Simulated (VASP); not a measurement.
# RbNaSe2 (P6_3/mmc) in VASP: single point with PBE

Aim: the single point of RbNaSe2 with PBE.

Program: VASP 6.6.1. These are calculated values, not measurements. Logs are shortened: lines on timing, memory, paths and dates and some standing lists are left out, and cuts for length are marked.

## (1) The cell of the first run

Symmetry: P6_3/mmc, No. 194, hexagonal system. The conventional cell has a = 5.335 Å, b = 5.335 Å, c = 10.500 Å, α = 90.00°, β = 90.00°, γ = 120.00°. Within 4.4 Å of Rb (site symmetry -6m2) lie 8 Se at 3.32 to 4.01 Å and 6 Na at 4.05 Å. Na (site symmetry -3m) has 6 Se at 3.38 Å and 6 Rb at 4.05 Å within 4.4 Å. Se (site symmetry 3m) has 1 Se at 2.47 Å and 3 Rb at 3.32 Å and 3 Na at 3.38 Å within 3.4 Å.

## (2) Single point, PBE

Contents of INCAR:

```
SYSTEM = RbNaSe2
ALGO = Normal
EDIFF = 1E-7
ENCUT = 520
GGA = PE
ISIF = 2
ISMEAR = 0
LASPH = .TRUE.
LCHARG = .TRUE.
LELF = .TRUE.
LREAL = .FALSE.
LVHAR = .TRUE.
LWAVE = .FALSE.
NBANDS = 38
NELM = 60
PREC = Accurate
SIGMA = 0.02
```

Contents of KPOINTS:

```
k-points
0
G
  9 9 4
  0 0 0
```

Contents of POSCAR:

```
RbNaSe2
1.0
    5.3352941687      0.0000000000      0.0000000000
   -2.6676470843      4.6205002867      0.0000000000
    0.0000000000      0.0000000000     10.4995349609
Rb Na Se
2 2 4
Direct
    0.3333333333      0.6666666667      0.2500000000
    0.6666666667      0.3333333333      0.7500000000
    0.0000000000      0.0000000000      0.0000000000
    0.0000000000      0.0000000000      0.5000000000
    0.3333333333      0.6666666667      0.6322641648
    0.6666666667      0.3333333333      0.1322641648
    0.6666666667      0.3333333333      0.3677358352
    0.3333333333      0.6666666667      0.8677358352
```

Potentials or basis: VASP PAW PBE potentials, release 64 (Rb_sv, Na_pv, Se).

On the command line:

```bash
> cat potpaw_PBE.64/Rb_sv/POTCAR potpaw_PBE.64/Na_pv/POTCAR potpaw_PBE.64/Se/POTCAR > POTCAR
> mpirun -np 1 vasp_std > vasp.out
```

OUTCAR:

```text
SYSTEM = RbNaSe2
   EDIFF = 1E-7
   ENCUT = 520
   GGA = PE
   ISIF = 2
   ISMEAR = 0
   LASPH = .TRUE.
   LREAL = .FALSE.
   NELM = 60
   PREC = Accurate

 ion  position               nearest neighbor table
   1  0.333  0.667  0.250-   6 3.32   7 3.32   6 3.32   7 3.32   6 3.32   7 3.32   5 4.01   8 4.01
                             3 4.05   4 4.05   3 4.05   4 4.05   3 4.05   4 4.05
   2  0.667  0.333  0.750-   5 3.32   8 3.32   5 3.32   8 3.32   5 3.32   8 3.32   7 4.01   6 4.01
                             3 4.05   4 4.05   3 4.05   4 4.05   3 4.05   4 4.05
   3  0.000  0.000  0.000-   1 4.05   2 4.05   1 4.05   2 4.05   2 4.05   1 4.05
   4  0.000  0.000  0.500-   1 4.05   2 4.05   1 4.05   2 4.05   2 4.05   1 4.05
   5  0.333  0.667  0.632-   8 2.47   2 3.32   2 3.32   2 3.32   1 4.01
   6  0.667  0.333  0.132-   7 2.47   1 3.32   1 3.32   1 3.32   2 4.01
   7  0.667  0.333  0.368-   6 2.47   1 3.32   1 3.32   1 3.32   2 4.01
   8  0.333  0.667  0.868-   5 2.47   2 3.32   2 3.32   2 3.32   1 4.01

  LATTYP: Found a hexagonal cell.
 ALAT       =     5.3352941687
 C/A-ratio  =     1.9679392792

  Lattice vectors:

 A1 = (   5.3352941687,   0.0000000000,   0.0000000000)
 A2 = (  -2.6676470843,   4.6205002867,   0.0000000000)
 A3 = (   0.0000000000,   0.0000000000,  10.4995349609)

Analysis of symmetry for initial positions (statically):
=====================================================================
 Subroutine PRICEL returns:
 Original cell was already a primitive cell.

 Routine SETGRP: Setting up the symmetry group for a
 hexagonal supercell.

 Subroutine GETGRP returns: Found 24 space group operations
 (whereof 12 operations were pure point group operations)
 out of a pool of 24 trial point group operations.

The static configuration has the point symmetry D_3d.
 The point group associated with its full space group is D_6h.

Analysis of symmetry for dynamics (positions and initial velocities):
=====================================================================
 Subroutine PRICEL returns:
 Original cell was already a primitive cell.

 Routine SETGRP: Setting up the symmetry group for a
 hexagonal supercell.

 Subroutine GETGRP returns: Found 24 space group operations
 (whereof 12 operations were pure point group operations)
 out of a pool of 24 trial point group operations.

The dynamic configuration has the point symmetry D_3d.
 The point group associated with its full space group is D_6h.

 Subroutine INISYM returns: Found 24 space group operations
 (whereof 12 operations are pure point group operations),
 and found     1 'primitive' translations

[... 117 lines left out ...]
   NELECT =      56.0000    total number of electrons
   NUPDOWN=      -1.0000    fix difference up-down
   EMIN   =  10.00;   EMAX   =-10.00  energy-range for DOS
   EFERMI =   0.00;   METHOD = LEGACY
   ISMEAR =     0;   SIGMA  =   0.02  broadening in eV -4-tet -1-fermi 0-gaus
   EFERMI_NEDOS =   21; number of points for ismear=-14 and -15
   IALGO  =     38    algorithm
   IMIX   =      4    mixing-type and parameters
     AMIX     =   0.40;   BMIX     =  1.00
     AMIX_MAG =   1.60;   BMIX_MAG =  1.00
  volume/ion in A,a.u.               =      32.35       218.34
  Fermi-wavevector in a.u.,A,eV,Ry     =   0.982800  1.857222 13.141803  0.965895
  Thomas-Fermi vector in A             =   2.113910
   LORBIT       =      0    0 simple, 1 ext, 2 COOP (PROOUT), +10 PAW based schemes
   GGA     = PE    functional components
   LHFCALC =     F    Hartree Fock is set to
   AEXX    =    0.0000 exact exchange contribution
   IVDW    =     0    specifies the selected vdW correction
   LEPSILON=     F    determine dielectric tensor
   LRPA    =     F    only Hartree local field effects (RPA)
 non-spin polarized calculation
 Gauss-broadening in eV      SIGMA  =   0.02
  energy-cutoff  :      520.00
  volume of cell :      258.83
 maximum number of plane-waves:      6996
 NGX is ok and might be reduce to    40
   NGX = 19   NGY = 19   NGZ = 39

 number of electron      56.0000016 magnetization

 Free energy of the ion-electron system (eV)
  ---------------------------------------------------
  ext. energy  EPLUGINS =         0.00000000
  ---------------------------------------------------
  free energy    TOTEN  =       -24.95109780 eV

  energy without entropy =      -24.95109780  energy(sigma->0) =      -24.95109780

 E-fermi :   0.9123     XC(G=0):  -7.7274

 val. band max:        0.7699496937   @ k =   0.2222   0.0000   0.0000
 cond. band min:       1.7136507344   @ k =   0.0000   0.0000   0.0000
 fundamental gap:      0.9437010406
 Fermi energy:         0.9123168828

 k-point     1 :       0.0000    0.0000    0.0000
  band No.  band energies     occupation
      1     -25.3185      2.00000
      2     -25.3180      2.00000
      3     -23.2786      2.00000
      4     -23.2785      2.00000
      5     -23.2352      2.00000
      6     -23.2352      2.00000
[... 973 lines left out ...]
     37       6.9730      0.00000
     38       6.9730      0.00000

 [... further k-points ...]

------------------------ aborting loop because EDIFF is reached ----------------------------------------

  FORCE on cell =-STRESS in cart. coord.  units (eV):
  Direction    XX          YY          ZZ          XY          YZ          ZX
  --------------------------------------------------------------------------------------
  -------------------------------------------------------------------------------------
  Total        0.0961777      0.0961777      0.1290646      0.0000000      0.0000000      0.0000000
  in kB        0.5953432      0.5953432      0.7989144      0.0000000      0.0000000      0.0000000
  external PRESSURE =       0.6632003 kB  Pullay stress =       0.0000000 kB

 VOLUME and BASIS-vectors are now :
 -----------------------------------------------------------------------------
  energy-cutoff  :      520.00
  volume of cell :      258.83
      direct lattice vectors                 reciprocal lattice vectors
     5.335294169  0.000000000  0.000000000     0.187431090  0.108213390  0.000000000
    -2.667647084  4.620500287  0.000000000     0.000000000  0.216426780  0.000000000
     0.000000000  0.000000000 10.499534961     0.000000000  0.000000000  0.095242313

 POSITION                                       TOTAL-FORCE (eV/Angst)
 -----------------------------------------------------------------------------------
     -0.00000      3.08033      2.62488         0.000000     -0.000000      0.000000
      2.66765      1.54017      7.87465        -0.000000      0.000000      0.000000
      0.00000      0.00000      0.00000         0.000000     -0.000000      0.000000
      0.00000      0.00000      5.24977         0.000000     -0.000000      0.000000
     -0.00000      3.08033      6.63848        -0.000000      0.000000     -0.019863
      2.66765      1.54017      1.38871         0.000000      0.000000     -0.019863
      2.66765      1.54017      3.86106         0.000000     -0.000000      0.019863
     -0.00000      3.08033      9.11082        -0.000000     -0.000000      0.019863
 -----------------------------------------------------------------------------------
    total drift:                               -0.000000      0.000000      0.000000

  FREE ENERGIE OF THE ION-ELECTRON SYSTEM (eV)
  ---------------------------------------------------
  free  energy   TOTEN  =       -24.9510978022 eV

  energy  without entropy=      -24.9510978022  energy(sigma->0) =      -24.95109780
```

Wall time 11 min (1 thread of Intel Xeon 8259CL, shared host); peak memory 0.54 GiB.

Results:

- Free energy: -24.9511 eV
- Pressure: 0.1 GPa
- Largest force: 0.020 eV/Å
- Band gap on the k mesh: 0.94 eV (least direct gap 0.97 eV)

Forces on the atoms (eV/Å):
```
Rb   0.000  0.000  0.000
Rb   0.000  0.000  0.000
Na   0.000  0.000  0.000
Na   0.000  0.000  0.000
Se   0.000  0.000 -0.020
Se   0.000  0.000 -0.020
Se   0.000  0.000  0.020
Se   0.000  0.000  0.020
```

Caveat: an odd mesh through Γ misses points on the zone boundary, where band edges can lie.
